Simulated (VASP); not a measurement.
The system is ZnS.

```
CELL_PARAMETERS angstrom
3.81100 0.00000 0.00000
-1.90550 3.30042 0.00000
0.00000 0.00000 6.23400
ATOMIC_POSITIONS crystal
Zn 0.66667 0.33333 0.50000
Zn 0.33333 0.66667 0.00000
S 0.66667 0.33333 0.88500
S 0.33333 0.66667 0.38500
```

* Program: VASP 6.6.1
* Task: relaxation of cell and atoms
* Functional: RPBE
* Dispersion: D3(BJ)
* Potentials or basis: VASP PAW PBE potentials, release 64 (Zn, S)
* Cutoff: 600 eV
* k mesh: 8 × 8 × 5
* Occupations: gaussian, width 0.01 eV
* Spin: no spin polarisation

At the start: pressure -5.3 GPa; volume 19.60 Å³/atom.

**Question.** How do energy, volume and symmetry change on relaxing?

**Answer.** Over 10 steps the energy falls by 31.4 meV/atom and the volume is 18.17 Å³/atom (-7.3 %); space group P6_3mc (No. 186, to 0.1 Å) before and after.

The path:
```tsv
step	energy change (eV)	largest force (eV/Å)	pressure (GPa)	volume (Å³)
1	0.0000	0.3359	-5.29	78.41
2	-0.1145	0.0276	1.72	71.29
3	-0.1215	0.1125	0.19	72.55
4	-0.1215	0.1194	0.03	72.66
5	-0.1230	0.0356	-0.13	72.80
6	-0.1231	0.0105	-0.15	72.83
7	-0.1245	0.0068	-0.05	72.76
8	-0.1257	0.0029	0.11	72.59
9	-0.1257	0.0052	-0.08	72.74
10	-0.1257	0.0011	0.01	72.66
```

Final structure:
```
Zn S
1.0
     3.71502    0.00000    0.00000
    -1.85751    3.21730    0.00000
     0.00000    0.00000    6.07949
Zn S
2 2
Direct
  0.66667 0.33333 0.50507
  0.33333 0.66667 0.00507
  0.66667 0.33333 0.87993
  0.33333 0.66667 0.37993
```

Caveat: the dispersion term is far too large for a dense solid, which distorts pressure and volume; the PAW data sets were made with another functional, which shifts forces and pressure a little.

Cost: the RPBE+D3(BJ) cell relaxation behind this (4 atoms in its input) took 3 min of wall time on one MPI rank of Intel Xeon 6975P-C (Granite Rapids). Command: `mpirun -np 1 vasp_std > vasp.out`. The host was shared with other jobs, which can slow a run.
